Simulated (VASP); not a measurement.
Ba3Bi2: single point with PBE

Crystal: Ba3Bi2.

```
CELL_PARAMETERS angstrom
4.56258 2.63421 4.20620
-4.56258 2.63421 4.20620
0.00000 -5.26841 4.20620
ATOMIC_POSITIONS crystal
Ba 0.53893 0.07719 0.53893
Ba 0.53893 0.53893 0.07719
Ba 0.07719 0.53893 0.53893
Bi 0.57869 0.57869 0.57869
Bi 0.17611 0.17611 0.17611
```

The cell was generated, and may not be a known phase.

- Program: VASP 6.6.1
- Task: single point
- Functional: PBE
- Potentials or basis: VASP PAW PBE potentials, release 64 (Ba_sv, Bi_d)
- Cutoff: 500 eV
- k mesh: 3 × 3 × 3
- Occupations: gaussian, width 0.2 eV
- Spin: no spin polarisation
- Dipole correction: no
- Further INCAR settings: ALGO = Normal; EDIFF = 1e-06; NBANDS = 38

| Quantity | Value |
| --- | --- |
| Pressure | 0.2 GPa |
| Largest force | 0.114 eV/Å |
| Band gap on the k mesh | 0.36 eV |

Forces on the atoms (eV/Å):
```
Ba   0.008 -0.004  0.013
Ba   0.000  0.009  0.013
Ba  -0.008 -0.004  0.013
Bi   0.000  0.000  0.073
Bi   0.000  0.000 -0.114
```

Stress tensor (GPa, compression positive):
```
0.24 0.00 0.00
0.00 0.24 0.00
0.00 0.00 0.09
```

Levels at points of the mesh, in eV from the valence-band top:
| k point | band 27 | band 28 | band 29 | band 30 | band 31 | band 32 | band 33 | band 34 |
| --- | --- | --- | --- | --- | --- | --- | --- | --- |
| (0.00, 0.00, 0.00) | -0.43 | -0.17 | 0.00 | 0.00 | 0.36 | 1.28 | 1.28 | 1.84 |

It took 100 s on 1 thread of Intel(R) Xeon(R) Processor (Emerald Rapids), with other jobs on the host, peak memory 0.36 GiB.

Caveat: spin-orbit coupling is left out, which moves the levels of the heavy elements.
